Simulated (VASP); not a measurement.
# Zr2Si5 in VASP: further runs

The runs below take Zr2Si5 through single point, with PBE.

Everything below comes from runs of VASP 6.6.1. Logs are shortened: lines on timing, memory, paths and dates and some standing lists are left out, and cuts for length are marked.

## Step 1: The cell of the first run

The cell holds a slab with vacuum, 14 atoms: a = 3.679 Å, b = 3.705 Å, c = 22.797 Å, α = 90.00°, β = 90.00°, γ = 90.00°.

## Step 2: Single point, PBE

INCAR reads:

```
PREC = Accurate
ENCUT = 520
EDIFF = 1E-6
ISMEAR = 0
SIGMA = 0.1
LREAL = F
LASPH = T
NELM = 80
ALGO = Normal
ISIF = 2
LWAVE = F
LCHARG = T
GGA = PE
LELF = T
LVHAR = T
NBANDS = 57
```

KPOINTS reads:

```
regular mesh
0
Gamma
  9 9 1
```

POSCAR reads:

```
Zr2Si5
1.0
    3.6790720029      0.0000000000      0.0000000000
    0.0000000000      3.7051806738      0.0000000000
    0.0000000000      0.0000000000     22.7972630146
Si Zr
10 4
Direct
    0.2500000000      0.5000000000      0.1754596592
    0.7500000000      0.0000000000      0.1758648291
    0.2500000000      0.0000000000      0.3033864879
    0.7500000000      0.0000000000      0.3722757562
    0.2500000000      0.0000000000      0.4997974151
    0.7500000000      0.5000000000      0.5002025849
    0.2500000000      0.5000000000      0.6277242438
    0.7500000000      0.5000000000      0.6966135121
    0.2500000000      0.5000000000      0.8241351709
    0.7500000000      0.0000000000      0.8245403408
    0.7500000000      0.5000000000      0.2695038849
    0.2500000000      0.5000000000      0.4061583593
    0.7500000000      0.0000000000      0.5938416407
    0.2500000000      0.0000000000      0.7304961151
```

Potentials or basis: VASP PAW PBE potentials, release 64 (Si, Zr_sv).

On the command line:

```sh
$ cat potpaw_PBE.64/Si/POTCAR potpaw_PBE.64/Zr_sv/POTCAR > POTCAR
$ mpirun -np 1 vasp_std > vasp.out
```

OUTCAR:

```text
PREC = Accurate
   ENCUT = 520
   EDIFF = 1E-6
   ISMEAR = 0
   LREAL = F
   LASPH = T
   NELM = 80
   ISIF = 2
   GGA = PE

 ion  position               nearest neighbor table
   1  0.250  0.500  0.175-   2 2.61   2 2.61   2 2.61   2 2.61  11 2.82  11 2.82
   2  0.750  0.000  0.176-   1 2.61   1 2.61   1 2.61   1 2.61  11 2.83  11 2.83
   3  0.250  0.000  0.303-   4 2.42   4 2.42  11 2.72  11 2.72  11 2.72  11 2.72  12 2.99  12 2.99

   4  0.750  0.000  0.372-   3 2.42   3 2.42  12 2.72  12 2.72  12 2.72  12 2.72  11 2.99  11 2.99
[... 9 lines left out ...]
   9  0.250  0.500  0.824-  10 2.61  10 2.61  10 2.61  10 2.61  14 2.83  14 2.83
  10  0.750  0.000  0.825-   9 2.61   9 2.61   9 2.61   9 2.61  14 2.82  14 2.82
  11  0.750  0.500  0.270-   3 2.72   3 2.72   3 2.72   3 2.72   1 2.82   1 2.82   2 2.83   2 2.83
                             4 2.99   4 2.99  12 3.62  12 3.62
  12  0.250  0.500  0.406-   4 2.72   4 2.72   4 2.72   4 2.72   6 2.82   6 2.82   5 2.83   5 2.83
                             3 2.99   3 2.99  11 3.62  11 3.62
  13  0.750  0.000  0.594-   7 2.72   7 2.72   7 2.72   7 2.72   5 2.82   5 2.82   6 2.83   6 2.83
                             8 2.99   8 2.99  14 3.62  14 3.62
  14  0.250  0.000  0.730-   8 2.72   8 2.72   8 2.72   8 2.72  10 2.82  10 2.82   9 2.83   9 2.83
                             7 2.99   7 2.99  13 3.62  13 3.62

  LATTYP: Found a simple orthorhombic cell.
 ALAT       =     3.6790720029
 B/A-ratio  =     1.0070965371
 C/A-ratio  =     6.1964710113

  Lattice vectors:

 A1 = (   3.6790720029,   0.0000000000,   0.0000000000)
 A2 = (   0.0000000000,   3.7051806738,   0.0000000000)
 A3 = (   0.0000000000,   0.0000000000,  22.7972630146)

Analysis of symmetry for initial positions (statically):
=====================================================================
 Subroutine PRICEL returns:
 Original cell was already a primitive cell.

 Routine SETGRP: Setting up the symmetry group for a
 simple orthorhombic supercell.

 Subroutine GETGRP returns: Found  8 space group operations
 (whereof  2 operations were pure point group operations)
 out of a pool of  8 trial point group operations.

The static configuration has the point symmetry C_1h.
 The point group associated with its full space group is D_2h.

Analysis of symmetry for dynamics (positions and initial velocities):
=====================================================================
 Subroutine PRICEL returns:
 Original cell was already a primitive cell.

 Routine SETGRP: Setting up the symmetry group for a
 simple orthorhombic supercell.

 Subroutine GETGRP returns: Found  8 space group operations
 (whereof  2 operations were pure point group operations)
 out of a pool of  8 trial point group operations.

The dynamic configuration has the point symmetry C_1h.
 The point group associated with its full space group is D_2h.

 Subroutine INISYM returns: Found  8 space group operations
 (whereof  2 operations are pure point group operations),
 and found     1 'primitive' translations

----------------------------------------------------------------------------------------

                                     Primitive cell

  volume of cell :     310.7638

  direct lattice vectors                    reciprocal lattice vectors
     3.679072003  0.000000000  0.000000000     0.271807673  0.000000000  0.000000000
     0.000000000  3.705180674  0.000000000     0.000000000  0.269892372  0.000000000
     0.000000000  0.000000000 22.797263015     0.000000000  0.000000000  0.043864915

  length of vectors
     3.679072003  3.705180674 22.797263015     0.271807673  0.269892372  0.043864915

  position of ions in fractional coordinates (direct lattice)
     0.250000000  0.500000000  0.175459659
     0.750000000  0.000000000  0.175864829
     0.250000000  0.000000000  0.303386488
     0.750000000  0.000000000  0.372275756
     0.250000000  0.000000000  0.499797415
     0.750000000  0.500000000  0.500202585
     0.250000000  0.500000000  0.627724244
     0.750000000  0.500000000  0.696613512
     0.250000000  0.500000000  0.824135171
     0.750000000  0.000000000  0.824540341
     0.750000000  0.500000000  0.269503885
     0.250000000  0.500000000  0.406158359
     0.750000000  0.000000000  0.593841641
     0.250000000  0.000000000  0.730496115

  ion indices of the primitive-cell ions
   primitive index   ion index
                 1           1
[... 28 lines left out ...]

  Length of vectors
     0.030200853  0.029988041  0.043864915

  Shift w.r.t. Gamma in fractional coordinates (k-lattice)
     0.000000000  0.000000000  0.000000000

 Subroutine IBZKPT returns following result:
 ===========================================

 Found     25 irreducible k-points:

 Following reciprocal coordinates:
            Coordinates               Weight
  0.000000  0.000000  0.000000      1.000000
  0.111111  0.000000  0.000000      2.000000
  0.222222  0.000000  0.000000      2.000000
  0.333333  0.000000  0.000000      2.000000
  0.444444  0.000000  0.000000      2.000000
  0.000000  0.111111  0.000000      2.000000
[... 16 lines left out ...]
  0.222222  0.444444  0.000000      4.000000
  0.333333  0.444444  0.000000      4.000000
   k-points           NKPTS =     25   k-points in BZ     NKDIM =     25   number of bands    NBANDS=     57
   number of dos      NEDOS =    301   number of ions     NIONS =     14
   total plane-waves  NPLWV = 141120
   dimension x,y,z NGX =    28 NGY =   28 NGZ =  180
   dimension x,y,z NGXF=    56 NGYF=   56 NGZF=  360
   ions per type =              10   4
   NGX,Y,Z   is equivalent  to a cutoff of  12.65, 12.56, 13.13 a.u.
   NGXF,Y,Z  is equivalent  to a cutoff of  25.30, 25.13, 26.25 a.u.
 SYSTEM =  unknown system
   PREC   = accura    normal or accurate (medium, high low for compatibility)
   ISTART =      0    job   : 0-new  1-cont  2-samecut
   ICHARG =      2    charge: 1-file 2-atom 10-const
   ISPIN  =      1    spin polarized calculation?
   LNONCOLLINEAR =      F non collinear calculations
   LSORBIT =      F    spin-orbit coupling
   LASPH  =      T    aspherical Exc in radial PAW
   ENCUT  =  520.0 eV  38.22 Ry    6.18 a.u.   6.84  6.89 42.39*2*pi/ulx,y,z
   NELM   =     80;   NELMIN=  2; NELMDL= -5     # of ELM steps
   EDIFF  = 0.1E-05   stopping-criterion for ELM
   LREAL  =      F    real-space projection
   EDIFFG = 0.1E-04   stopping-criterion for IOM
   NSW    =      0    number of steps for IOM
   IBRION =     -1    ionic relax: 0-MD 1-quasi-New 2-CG
   NFREE  =      0    steps in history (QN), initial steepest desc. (CG)
   ISIF   =      2    stress and relaxation
   ISYM   =      2    0-nonsym 1-usesym 2-fastsym
   POTIM  = 0.5000    time-step for ionic-motion
   TEBEG  =    0.0;   TEEND  =   0.0 temperature during run
   PSTRESS=    0.0 pullay stress
   NELECT =      88.0000    total number of electrons
   NUPDOWN=      -1.0000    fix difference up-down
   EMIN   =  10.00;   EMAX   =-10.00  energy-range for DOS
   EFERMI =   0.00;   METHOD = LEGACY
   ISMEAR =     0;   SIGMA  =   0.10  broadening in eV -4-tet -1-fermi 0-gaus
   EFERMI_NEDOS =   21; number of points for ismear=-14 and -15
   IALGO  =     38    algorithm
   IMIX   =      4    mixing-type and parameters
     AMIX     =   0.40;   BMIX     =  1.00
     AMIX_MAG =   1.60;   BMIX_MAG =  1.00
  volume/ion in A,a.u.               =      22.20       149.80
  Fermi-wavevector in a.u.,A,eV,Ry     =   1.075042  2.031536 15.724473  1.155716
  Thomas-Fermi vector in A             =   2.210888
   LORBIT       =      0    0 simple, 1 ext, 2 COOP (PROOUT), +10 PAW based schemes
   GGA     = PE    functional components
   LHFCALC =     F    Hartree Fock is set to
   AEXX    =    0.0000 exact exchange contribution
   IVDW    =     0    specifies the selected vdW correction
   LEPSILON=     F    determine dielectric tensor
   LRPA    =     F    only Hartree local field effects (RPA)
 non-spin polarized calculation
 Gauss-broadening in eV      SIGMA  =   0.10
  energy-cutoff  :      520.00
  volume of cell :      310.76
 maximum number of plane-waves:      8412
 NGX is ok and might be reduce to    28

 number of electron      88.0000001 magnetization

 Free energy of the ion-electron system (eV)
  ---------------------------------------------------
  ext. energy  EPLUGINS =         0.00000000
  ---------------------------------------------------
  free energy    TOTEN  =       -93.07206977 eV

  energy without entropy =      -93.03137642  energy(sigma->0) =      -93.05172310

 E-fermi :   5.9166     XC(G=0):  -9.0823

 val. band max:        5.9151462444   @ k =   0.0000   0.0000   0.0000
 cond. band min:       5.9201448415   @ k =   0.4444   0.0000   0.0000
 fundamental gap:      0.0049985971
 Fermi energy:         5.9165602487

 k-point     1 :       0.0000    0.0000    0.0000
  band No.  band energies     occupation
      1     -42.7628      2.00000
      2     -42.7625      2.00000
      3     -42.6452      2.00000
      4     -42.6452      2.00000
      5     -20.9601      2.00000
      6     -20.9477      2.00000
[... 1405 lines left out ...]
     55       9.2720      0.00000
     56       9.3799      0.00000

 [... further k-points ...]

 [bands above 56 left out]

------------------------ aborting loop because EDIFF is reached ----------------------------------------

  FORCE on cell =-STRESS in cart. coord.  units (eV):
  Direction    XX          YY          ZZ          XY          YZ          ZX
  --------------------------------------------------------------------------------------
  -------------------------------------------------------------------------------------
  Total       -4.0758677     -3.7984561      1.6920773      0.0000000      0.0000000     -0.0000000
  in kB      -21.0135912    -19.5833642      8.7236936      0.0000000      0.0000000     -0.0000000
  external PRESSURE =     -10.6244206 kB  Pullay stress =       0.0000000 kB

 VOLUME and BASIS-vectors are now :
 -----------------------------------------------------------------------------
  energy-cutoff  :      520.00
  volume of cell :      310.76
      direct lattice vectors                 reciprocal lattice vectors
     3.679072003  0.000000000  0.000000000     0.271807673  0.000000000  0.000000000
     0.000000000  3.705180674  0.000000000     0.000000000  0.269892372  0.000000000
     0.000000000  0.000000000 22.797263015     0.000000000  0.000000000  0.043864915

 POSITION                                       TOTAL-FORCE (eV/Angst)
 -----------------------------------------------------------------------------------
      0.91977      1.85259      4.00000         0.000000      0.000000     -0.177358
      2.75930      0.00000      4.00924        -0.000000      0.000000     -0.244813
      0.91977      0.00000      6.91638         0.000000     -0.000000     -0.390458
      2.75930      0.00000      8.48687         0.000000      0.000000     -0.039991
      0.91977      0.00000     11.39401         0.000000      0.000000     -0.008310
      2.75930      1.85259     11.40325         0.000000      0.000000      0.008310
      0.91977      1.85259     14.31039         0.000000      0.000000      0.039991
      2.75930      1.85259     15.88088         0.000000      0.000000      0.390458
      0.91977      1.85259     18.78803         0.000000      0.000000      0.244813
      2.75930      0.00000     18.79726         0.000000      0.000000      0.177358
      2.75930      1.85259      6.14395        -0.000000     -0.000000      0.741042
      0.91977      1.85259      9.25930         0.000000      0.000000      0.093791
      2.75930      0.00000     13.53796         0.000000     -0.000000     -0.093791
      0.91977      0.00000     16.65331         0.000000     -0.000000     -0.741042
 -----------------------------------------------------------------------------------
    total drift:                                0.000000     -0.000000      0.000000

  FREE ENERGIE OF THE ION-ELECTRON SYSTEM (eV)
  ---------------------------------------------------
  free  energy   TOTEN  =       -93.0720697738 eV

  energy  without entropy=      -93.0313764166  energy(sigma->0) =      -93.05172310
```

It took 8.4 min on 1 thread of Intel Xeon 6975P-C (Granite Rapids), shared host; peak memory 0.54 GiB.

What came out:

| Quantity | Value |
| --- | --- |
| Free energy | -93.0721 eV |
| Largest force | 0.741 eV/Å |
| Band gap on the k mesh | zero (bands 44 and 45 overlap by 1.01 eV) |

Forces on the atoms (eV/Å):
```
Si   0.000  0.000 -0.177
Si   0.000  0.000 -0.245
Si   0.000  0.000 -0.390
Si   0.000  0.000 -0.040
Si   0.000  0.000 -0.008
Si   0.000  0.000  0.008
Si   0.000  0.000  0.040
Si   0.000  0.000  0.390
Si   0.000  0.000  0.245
Si   0.000  0.000  0.177
Zr   0.000  0.000  0.741
Zr   0.000  0.000  0.094
Zr   0.000  0.000 -0.094
Zr   0.000  0.000 -0.741
```

Levels at points of the mesh, in eV from the Fermi level:
```csv
k point,band 40,band 41,band 42,band 43,band 44,band 45,band 46,band 47,band 48,band 49
"(0.00, 0.00, 0.00)",-1.50,-1.49,-1.31,-0.02,0.00,0.28,1.23,1.28,1.56,1.60
```

Caveat: there is no dipole correction, which matters where the two faces differ.

## Step 3: Single point, PBE

This run uses another cell than the first one.

INCAR reads:

```
SYSTEM = Zr2Si5
  ALGO = Normal
  DIPOL = 0.5 0.5 0.500
  EDIFF = 1E-6
  ENCUT = 520
  GGA = PE
  IDIPOL = 3
  ISIF = 2
  ISMEAR = 0
  LASPH = .TRUE.
  LCHARG = .FALSE.
  LDIPOL = .TRUE.
  LREAL = .FALSE.
  LWAVE = .FALSE.
  NBANDS = 57
  NELM = 80
  PREC = Accurate
  SIGMA = 0.1
```

KPOINTS reads:

```
k-points
0
G
  9 9 1
  0 0 0
```

POSCAR reads:

```
Zr2Si5
1.0
    3.6790720029      0.0000000000      0.0000000000
    0.0000000000      3.7051806738      0.0000000000
    0.0000000000      0.0000000000     29.7972630146
Si Zr
10 4
Direct
    0.2500000000      0.5000000000      0.2517009699
    0.7500000000      0.0000000000      0.2520109569
    0.2500000000      0.0000000000      0.3495751122
    0.7500000000      0.0000000000      0.4022808512
    0.2500000000      0.0000000000      0.4998450065
    0.7500000000      0.5000000000      0.5001549935
    0.2500000000      0.5000000000      0.5977191488
    0.7500000000      0.5000000000      0.6504248878
    0.2500000000      0.5000000000      0.7479890431
    0.7500000000      0.0000000000      0.7482990301
    0.7500000000      0.5000000000      0.3236522409
    0.2500000000      0.5000000000      0.4282037225
    0.7500000000      0.0000000000      0.5717962775
    0.2500000000      0.0000000000      0.6763477591
```

Potentials or basis: VASP PAW PBE potentials, release 64 (Si, Zr_sv).

On the command line:

```sh
$ cat potpaw_PBE.64/Si/POTCAR potpaw_PBE.64/Zr_sv/POTCAR > POTCAR
$ mpirun -np 1 vasp_std > vasp.out
```

Run time: 12 min. Hardware: 1 thread of Intel Xeon 6975P-C (Granite Rapids), shared host; peak memory 0.66 GiB.

The run converged. Its results:

```yaml
Free_energy: -93.0713 eV
Largest_force: 0.741 eV/Å
Band_gap_on_the_k_mesh: zero (bands 44 and 45 overlap by 1.01 eV)
```

Forces in eV/Å, atoms in the order of the input:
```
Si   0.000  0.000 -0.177
Si   0.000  0.000 -0.245
Si   0.000  0.000 -0.390
Si   0.000  0.000 -0.040
Si   0.000  0.000 -0.009
Si   0.000  0.000  0.009
Si   0.000  0.000  0.040
Si   0.000  0.000  0.390
Si   0.000  0.000  0.245
Si   0.000  0.000  0.177
Zr   0.000  0.000  0.741
Zr   0.000  0.000  0.094
Zr   0.000  0.000 -0.094
Zr   0.000  0.000 -0.741
```

Levels at points of the mesh, in eV from the Fermi level:
| k point | band 42 | band 43 | band 44 | band 45 | band 46 | band 47 |
| --- | --- | --- | --- | --- | --- | --- |
| (0.00, 0.00, 0.00) | -1.31 | -0.02 | 0.00 | 0.28 | 1.23 | 1.28 |
